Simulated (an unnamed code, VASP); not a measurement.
**Co in VASP and in the unnamed code**

File INCAR:

```
  ALGO = Normal
  EDIFF = 1E-6
  ENCUT = 690
  GGA = PE
  GGA_COMPAT = F
  ISIF = 2
  ISMEAR = -1
  ISPIN = 2
  LASPH = T
  LCHARG = T
  LELF = T
  LMAXMIX = 4
  LORBIT = 11
  LREAL = F
  LVHAR = T
  LWAVE = F
  MAGMOM = 2 2
  NBANDS = 28
  NELM = 200
  PREC = Accurate
  SIGMA = 0.05
```

Contents of KPOINTS:

```
k-points
0
Gamma
  10 10 6
```

The input POSCAR:

```
Co
1.0
    2.5708798993      0.0000000000      0.0000000000
   -1.2854399497      2.2264473029      0.0000000000
    0.0000000000      0.0000000000      4.0211440800
Co
2
Direct
    0.6666666667      0.3333333333      0.7500000000
    0.3333333333      0.6666666667      0.2500000000
```

File input.yaml:

```yaml
crystal:
  lattice:
    - [2.5708798993, 0.0, 0.0]
    - [-1.2854399497, 2.2264473029, 0.0]
    - [0.0, 0.0, 4.02114408]
  atoms:
    - { symbol: Co, position: [0.6666666667, 0.3333333333, 0.75], spin: 2.0 }
    - { symbol: Co, position: [0.3333333333, 0.6666666667, 0.25], spin: 2.0 }
hamiltonian:
  xc: pbe
  pseudopotentials: { kind: paw }
magnetization:
  spin_polarized: true
kpoints:
  mp_grid: { grid: [10, 10, 6] }
scf:
  occupations: { method: fermi_dirac, width: 0.05 }
output:
  forces: true
  stress: true
  eigenvalues: true
  write_density: true
  write_potential: true
  elf: true
  volumetric_format: npy
```

Alike in both runs: task single point; functional PBE; k mesh 10 × 10 × 6; occupations fermi-dirac, width 0.05 eV; collinear spin.

```csv
,VASP,unnamed code
version,VASP 6.6.1,unnamed code
potentials or method,"VASP PAW PBE potentials, release 64 (Co_sv)",unnamed-code PAW
plane-wave cutoff (eV),690,420
valence electrons in the cell,34,34
```

The unnamed code gave:

```
gap on the k mesh at the Fermi level (eV)                     : none
pressure (GPa)                                                : -10.4
traceless stress, the component that is largest in VASP (GPa) : 4.87
net moment per atom (μB)                                      : 1.66
size of the moment on the site where the two differ most (μB) : 1.75
```

What did VASP give for the same quantities?

gap on the k mesh at the Fermi level (eV): none; pressure (GPa): -11.5; traceless stress, the component that is largest in VASP (GPa): 4.84; net moment per atom (μB): 1.66; size of the moment on the site where the two differ most (μB): 1.74.

Site moments also hang on the region over which each program counts them. A gap of «none» marks a metal or a gap that the smearing closes. With one functional, cell and mesh, what is left measures potentials, basis and numerics.

How long it took:

|  | VASP | unnamed code |
| --- | --- | --- |
| wall time | not given | 3.6 s |
| run on | 1 core | 2 threads |
| processor | Intel Xeon 6975P-C (Granite Rapids) | Arm Neoverse V1 |
| launch command | `mpirun -np 1 vasp_std > vasp.out` | `dft run input.yaml --threads 2 --pin off --max-ram 5632MiB --backend cpu --events-out ev --progress --plain --runs-dir out` |

Each run was timed once on a shared host, so it is rough. A run may also have computed things that aren't shown. The unnamed code was a development build.
